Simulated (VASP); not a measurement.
# Cs (P6_3/mmc) in VASP: further runs

Cs is run at these levels: r2SCAN; tasks: single point.

Everything below comes from runs of VASP 6.6.1. Logs are shortened: lines on timing, memory, paths and dates and some standing lists are left out, and cuts for length are marked.

### Step 1. The cell of the first run

The structure is hexagonal, space group P6_3/mmc (No. 194). The conventional cell has a = 5.350 Å, b = 5.350 Å, c = 17.614 Å, α = 90.00°, β = 90.00°, γ = 120.00°.

This isn't the form of Cs at room conditions, which is bcc.

### Step 2. Single point, r2SCAN (109.15 Å³/atom)

POSCAR

```
Cs
1.0
    5.3498909871      0.0000000000      0.0000000000
   -2.6749454936      4.6331415023      0.0000000000
    0.0000000000      0.0000000000     17.6140202288
Cs
4
Direct
    0.0000000000      0.0000000000      1.0000000000
    0.0000000000      0.0000000000      0.5000000000
    0.3333333333      0.6666666667      0.2500000000
    0.6666666667      0.3333333333      0.7500000000
```

INCAR.step1

```
PREC     = Accurate       # precision mode
ENCUT    = 520            # plane-wave cutoff, eV
ISMEAR   = -1             # smearing method
SIGMA    = 0.1            # smearing width, eV
LREAL    = False          # projectors in reciprocal space
LASPH    = True           # aspherical terms in the spheres
NELM     = 80             # most SCF steps
NBANDS   = 26             # bands
GGA      = PE             # functional
ALGO     = Normal         # electronic algorithm
EDIFF    = 1E-4           # SCF threshold, eV
LWAVE    = True           # write WAVECAR
LCHARG   = False          # write CHGCAR
```

INCAR.step2

```
PREC     = Accurate       # precision mode
ENCUT    = 520            # plane-wave cutoff, eV
EDIFF    = 1E-6           # SCF threshold, eV
ISMEAR   = -1             # smearing method
SIGMA    = 0.1            # smearing width, eV
LREAL    = False          # projectors in reciprocal space
LASPH    = True           # aspherical terms in the spheres
NELM     = 80             # most SCF steps
ALGO     = Normal         # electronic algorithm
ISIF     = 2              # what is computed and relaxed
LWAVE    = False          # write WAVECAR
LCHARG   = False          # write CHGCAR
METAGGA  = R2SCAN         # meta-GGA
LMIXTAU  = True         
NBANDS   = 26             # bands
ISTART   = 1
```

KPOINTS

```
Automatic mesh
0
Gamma
  8 8 2
```

Potentials or basis: VASP PAW PBE potentials, release 64 (Cs_sv).

Started as:

```
> cat potpaw_PBE.64/Cs_sv/POTCAR > POTCAR
> cp INCAR.step1 INCAR
> mpirun -np 1 vasp_std > vasp.out
> cp INCAR.step2 INCAR
> mpirun -np 1 vasp_std > vasp.out
```

OUTCAR:

```text
PREC = Accurate
   ENCUT = 520
   EDIFF = 1E-6
   ISMEAR = -1
   LREAL = False
   LASPH = True
   NELM = 80
   ISIF = 2
   METAGGA = R2SCAN
   ISTART = 1

 ion  position               nearest neighbor table
   1  0.000  0.000  0.000-
   2  0.000  0.000  0.500-
   3  0.333  0.667  0.250-
   4  0.667  0.333  0.750-

  LATTYP: Found a hexagonal cell.
 ALAT       =     5.3498909871
 C/A-ratio  =     3.2924073166

  Lattice vectors:

 A1 = (   5.3498909871,   0.0000000000,   0.0000000000)
 A2 = (  -2.6749454936,   4.6331415023,   0.0000000000)
 A3 = (   0.0000000000,   0.0000000000,  17.6140202288)

Analysis of symmetry for initial positions (statically):
=====================================================================
 Subroutine PRICEL returns:
 Original cell was already a primitive cell.

 Routine SETGRP: Setting up the symmetry group for a
 hexagonal supercell.

 Subroutine GETGRP returns: Found 24 space group operations
 (whereof 12 operations were pure point group operations)
 out of a pool of 24 trial point group operations.

The static configuration has the point symmetry D_3d.
 The point group associated with its full space group is D_6h.

Analysis of symmetry for dynamics (positions and initial velocities):
=====================================================================
 Subroutine PRICEL returns:
 Original cell was already a primitive cell.

 Routine SETGRP: Setting up the symmetry group for a
 hexagonal supercell.

 Subroutine GETGRP returns: Found 24 space group operations
 (whereof 12 operations were pure point group operations)
 out of a pool of 24 trial point group operations.

The dynamic configuration has the point symmetry D_3d.
 The point group associated with its full space group is D_6h.

 Subroutine INISYM returns: Found 24 space group operations
 (whereof 12 operations are pure point group operations),
 and found     1 'primitive' translations

----------------------------------------------------------------------------------------

                                     Primitive cell

  volume of cell :     436.5952

  direct lattice vectors                    reciprocal lattice vectors
     5.349890987  0.000000000  0.000000000     0.186919697  0.107918137  0.000000000
    -2.674945494  4.633141502  0.000000000     0.000000000  0.215836274  0.000000000
     0.000000000  0.000000000 17.614020229     0.000000000  0.000000000  0.056772956

  length of vectors
     5.349890987  5.349890987 17.614020229     0.215836274  0.215836274  0.056772956

  position of ions in fractional coordinates (direct lattice)
     0.000000000  0.000000000  0.000000000
     0.000000000  0.000000000  0.500000000
     0.333333333  0.666666667  0.250000000
     0.666666667  0.333333333  0.750000000

  ion indices of the primitive-cell ions
   primitive index   ion index
                 1           1
                 2           2
                 3           3
                 4           4

----------------------------------------------------------------------------------------

 KPOINTS: Automatic mesh

Automatic generation of k-mesh.
 Grid dimensions read from file:
 generate k-points for:    8    8    2

 Generating k-lattice:

  Cartesian coordinates                     Fractional coordinates (reciprocal lattice)
     0.023364962  0.013489767  0.000000000     0.125000000  0.000000000  0.000000000
     0.000000000  0.026979534  0.000000000     0.000000000  0.125000000  0.000000000
     0.000000000  0.000000000  0.028386478     0.000000000  0.000000000  0.500000000

  Length of vectors
     0.026979534  0.026979534  0.028386478

  Shift w.r.t. Gamma in fractional coordinates (k-lattice)
     0.000000000  0.000000000  0.000000000

 Subroutine IBZKPT returns following result:
 ===========================================

 Found     20 irreducible k-points:

 Following reciprocal coordinates:
            Coordinates               Weight
  0.000000  0.000000  0.000000      1.000000
  0.125000  0.000000  0.000000      6.000000
  0.250000  0.000000  0.000000      6.000000
  0.375000  0.000000  0.000000      6.000000
  0.500000  0.000000  0.000000      3.000000
  0.125000  0.125000  0.000000      6.000000
[... 12 lines left out ...]
  0.250000  0.250000  0.500000      6.000000
  0.375000  0.250000  0.500000      6.000000
   k-points           NKPTS =     20   k-points in BZ     NKDIM =     20   number of bands    NBANDS=     26
   number of dos      NEDOS =    301   number of ions     NIONS =      4
   total plane-waves  NPLWV = 224000
   dimension x,y,z NGX =    40 NGY =   40 NGZ =  140
   dimension x,y,z NGXF=    80 NGYF=   80 NGZF=  280
   ions per type =               4
   NGX,Y,Z   is equivalent  to a cutoff of  12.43, 12.43, 13.21 a.u.
   NGXF,Y,Z  is equivalent  to a cutoff of  24.86, 24.86, 26.43 a.u.
 SYSTEM =  unknown system
   PREC   = accura    normal or accurate (medium, high low for compatibility)
   ISTART =      1    job   : 0-new  1-cont  2-samecut
   ICHARG =      0    charge: 1-file 2-atom 10-const
   ISPIN  =      1    spin polarized calculation?
   LNONCOLLINEAR =      F non collinear calculations
   LSORBIT =      F    spin-orbit coupling
   LASPH  =      T    aspherical Exc in radial PAW
   ENCUT  =  520.0 eV  38.22 Ry    6.18 a.u.   9.95  9.95 32.75*2*pi/ulx,y,z
   NELM   =     80;   NELMIN=  2; NELMDL=  0     # of ELM steps
   EDIFF  = 0.1E-05   stopping-criterion for ELM
   LREAL  =      F    real-space projection
   EDIFFG = 0.1E-04   stopping-criterion for IOM
   NSW    =      0    number of steps for IOM
   IBRION =     -1    ionic relax: 0-MD 1-quasi-New 2-CG
   NFREE  =      0    steps in history (QN), initial steepest desc. (CG)
   ISIF   =      2    stress and relaxation
   ISYM   =      2    0-nonsym 1-usesym 2-fastsym
   POTIM  = 0.5000    time-step for ionic-motion
   TEBEG  =    0.0;   TEEND  =   0.0 temperature during run
   PSTRESS=    0.0 pullay stress
   NELECT =      36.0000    total number of electrons
   NUPDOWN=      -1.0000    fix difference up-down
   EMIN   =  10.00;   EMAX   =-10.00  energy-range for DOS
   EFERMI =   0.00;   METHOD = LEGACY
   ISMEAR =    -1;   SIGMA  =   0.10  broadening in eV -4-tet -1-fermi 0-gaus
   EFERMI_NEDOS =   21; number of points for ismear=-14 and -15
   IALGO  =     38    algorithm
   IMIX   =      4    mixing-type and parameters
     AMIX     =   0.40;   BMIX     =  1.00
     AMIX_MAG =   1.60;   BMIX_MAG =  1.00
  volume/ion in A,a.u.               =     109.15       736.57
  Fermi-wavevector in a.u.,A,eV,Ry     =   0.712551  1.346526  6.908073  0.507729
  Thomas-Fermi vector in A             =   1.799956
   LORBIT       =      0    0 simple, 1 ext, 2 COOP (PROOUT), +10 PAW based schemes
   METAGGA = R2SCAN    functional components
   LHFCALC =     F    Hartree Fock is set to
   AEXX    =    0.0000 exact exchange contribution
   IVDW    =     0    specifies the selected vdW correction
   LEPSILON=     F    determine dielectric tensor
   LRPA    =     F    only Hartree local field effects (RPA)
 non-spin polarized calculation
  energy-cutoff  :      520.00
  volume of cell :      436.60
 maximum number of plane-waves:     11784
 NGX is ok and might be reduce to    40

 number of electron      36.0000001 magnetization

 Free energy of the ion-electron system (eV)
  ---------------------------------------------------
  ext. energy  EPLUGINS =         0.00000000
  ---------------------------------------------------
  free energy    TOTEN  =      -100.09142428 eV

  energy without entropy =      -99.93283500  energy(sigma->0) =     -100.01212964

 E-fermi :   0.6827     XC(G=0):  -5.7675

 val. band max:        0.6630410086   @ k =   0.3750   0.1250   0.5000
 cond. band min:       0.6881086865   @ k =   0.2500   0.0000   0.5000
 fundamental gap:      0.0250676779
 Fermi energy:         0.6827026550

 k-point     1 :       0.0000    0.0000    0.0000
  band No.  band energies     occupation
      1     -24.0816      2.00000
      2     -24.0778      2.00000
      3     -24.0770      2.00000
      4     -24.0732      2.00000
      5     -10.6047      2.00000
      6     -10.5254      2.00000
[... 18 lines left out ...]
     25       3.3028      0.00000
     26       3.3873      0.00000

 k-point     2 :       0.1250    0.0000    0.0000
  band No.  band energies     occupation
      1     -24.0804      2.00000
      2     -24.0769      2.00000
      3     -24.0762      2.00000
      4     -24.0726      2.00000
      5     -10.5964      2.00000
      6     -10.5279      2.00000
[... 18 lines left out ...]
     25       3.0429      0.00000
     26       3.0717      0.00000

 k-point     3 :       0.2500    0.0000    0.0000
  band No.  band energies     occupation
      1     -24.0776      2.00000
      2     -24.0748      2.00000
      3     -24.0741      2.00000
      4     -24.0713      2.00000
      5     -10.5751      2.00000
      6     -10.5494      2.00000
[... 18 lines left out ...]
     25       2.4863      0.00000
     26       2.5288      0.00000

 k-point     4 :       0.3750    0.0000    0.0000
  band No.  band energies     occupation
      1     -24.0744      2.00000
      2     -24.0727      2.00000
      3     -24.0720      2.00000
      4     -24.0703      2.00000
      5     -10.5886      2.00000
      6     -10.5861      2.00000
[... 18 lines left out ...]
     25       2.3435      0.00000
     26       2.3933      0.00000
[... 380 lines left out ...]
      1     -24.0725      2.00000
      2     -24.0725      2.00000
      3     -24.0704      2.00000
      4     -24.0704      2.00000
      5     -10.5888      2.00000
      6     -10.5888      2.00000
[... 18 lines left out ...]
     25       2.2561      0.00000
     26       2.2561      0.00000

 k-point    19 :       0.2500    0.2500    0.5000
  band No.  band energies     occupation
      1     -24.0725      2.00000
      2     -24.0725      2.00000
      3     -24.0704      2.00000
      4     -24.0704      2.00000
      5     -10.5716      2.00000
      6     -10.5716      2.00000
[... 18 lines left out ...]
     25       2.2996      0.00000
     26       2.2996      0.00000

 k-point    20 :       0.3750    0.2500    0.5000
  band No.  band energies     occupation
      1     -24.0714      2.00000
      2     -24.0714      2.00000
      3     -24.0703      2.00000
      4     -24.0703      2.00000
      5     -10.5766      2.00000
      6     -10.5766      2.00000
[... 18 lines left out ...]
     25       2.1107      0.00000
     26       2.1107      0.00000

------------------------ aborting loop because EDIFF is reached ----------------------------------------

  FORCE on cell =-STRESS in cart. coord.  units (eV):
  Direction    XX          YY          ZZ          XY          YZ          ZX
  --------------------------------------------------------------------------------------
  -------------------------------------------------------------------------------------
  Total        0.8002531      0.8002531      0.7198654     -0.0000000     -0.0000000      0.0000000
  in kB        2.9366958      2.9366958      2.6416965     -0.0000000     -0.0000000      0.0000000
  external PRESSURE =       2.8383627 kB  Pullay stress =       0.0000000 kB

 VOLUME and BASIS-vectors are now :
 -----------------------------------------------------------------------------
  energy-cutoff  :      520.00
  volume of cell :      436.60
      direct lattice vectors                 reciprocal lattice vectors
     5.349890987  0.000000000  0.000000000     0.186919697  0.107918137  0.000000000
    -2.674945494  4.633141502  0.000000000     0.000000000  0.215836274  0.000000000
     0.000000000  0.000000000 17.614020229     0.000000000  0.000000000  0.056772956

 POSITION                                       TOTAL-FORCE (eV/Angst)
 -----------------------------------------------------------------------------------
      0.00000      0.00000      0.00000        -0.000000      0.000000      0.000000
      0.00000      0.00000      8.80701         0.000000      0.000000      0.000000
     -0.00000      3.08876      4.40351         0.000000      0.000000      0.000000
      2.67495      1.54438     13.21052        -0.000000      0.000000     -0.000000
 -----------------------------------------------------------------------------------
    total drift:                                0.000000     -0.000000     -0.000000

  FREE ENERGIE OF THE ION-ELECTRON SYSTEM (eV)
  ---------------------------------------------------
  free  energy   TOTEN  =      -100.0914242773 eV

  energy  without entropy=      -99.9328349964  energy(sigma->0) =     -100.01212964
```

Run time: 37 min. Hardware: 1 thread of Intel Xeon 8259CL, shared host; peak memory 0.63 GiB.

Results:

```
Free energy            : -100.0914 eV
Pressure               : 0.3 GPa
Band gap on the k mesh : zero (bands 18 and 19 overlap by 1.67 eV)
```

Caveat: the PAW data sets were made with another functional, which shifts forces and pressure a little; spin-orbit coupling is left out, which moves the levels of the heavy elements.

(Part 1 of 2 ends here.)

The gap in the log of VASP goes by the Fermi energy; the results here count the filled bands.